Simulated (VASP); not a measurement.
Wanted: the native input for a VASP 6.6.1 run.

```
Task                   : single point
Functional             : PBE
Potentials or basis    : VASP PAW PBE potentials, release 64 (Al, N)
Cutoff                 : 600 eV
k mesh                 : 6 × 4 × 6
Occupations            : gaussian, width 0.1 eV
Spin                   : no spin polarisation
Dipole correction      : no
Further INCAR settings : ALGO = Normal; EDIFF = 1e-06; NBANDS = 16
```

The structure of AlN lies in POSCAR:

```
AlN
1.0
    3.1130547812      0.0000000000      0.0000000000
    0.0000000000      4.4025242245      0.0000000000
    0.0000000000      0.0000000000      3.1130547319
Al N
2 2
Direct
    0.0000000000      0.0000000000      0.0000000000
    0.5000000000      0.5000000000      0.5000117000
    0.5000000000      0.2500000000      0.0000000000
    0.0000000000      0.7500000000      0.5000117000
```

One way to write it, as run:

INCAR

```
PREC     = Accurate       # precision mode
ENCUT    = 600            # plane-wave cutoff, eV
EDIFF    = 1E-6           # SCF threshold, eV
ISMEAR   = 0              # smearing method
SIGMA    = 0.1            # smearing width, eV
LREAL    = False          # projectors in reciprocal space
LASPH    = True           # aspherical terms in the spheres
NELM     = 120            # most SCF steps
ALGO     = Normal         # electronic algorithm
ISIF     = 2              # what is computed and relaxed
LWAVE    = False          # write WAVECAR
LCHARG   = False          # write CHGCAR
GGA      = PE             # functional
NBANDS   = 16             # bands
GGA_COMPAT= False
```

KPOINTS

```
Automatic mesh
0
Gamma
  6 4 6
```

Potentials or basis: VASP PAW PBE potentials, release 64 (Al, N).

Command:

```sh
$ cat potpaw_PBE.64/Al/POTCAR potpaw_PBE.64/N/POTCAR > POTCAR
$ mpirun -np 1 vasp_std > vasp.out
```

It gave:

```json
{
 "Pressure": "-0.3 GPa",
 "Band gap on the k mesh": "3.31 eV"
}
```

It took 31 s on 1 thread of Intel Xeon 8481C, on a shared host, peak memory 0.18 GiB.
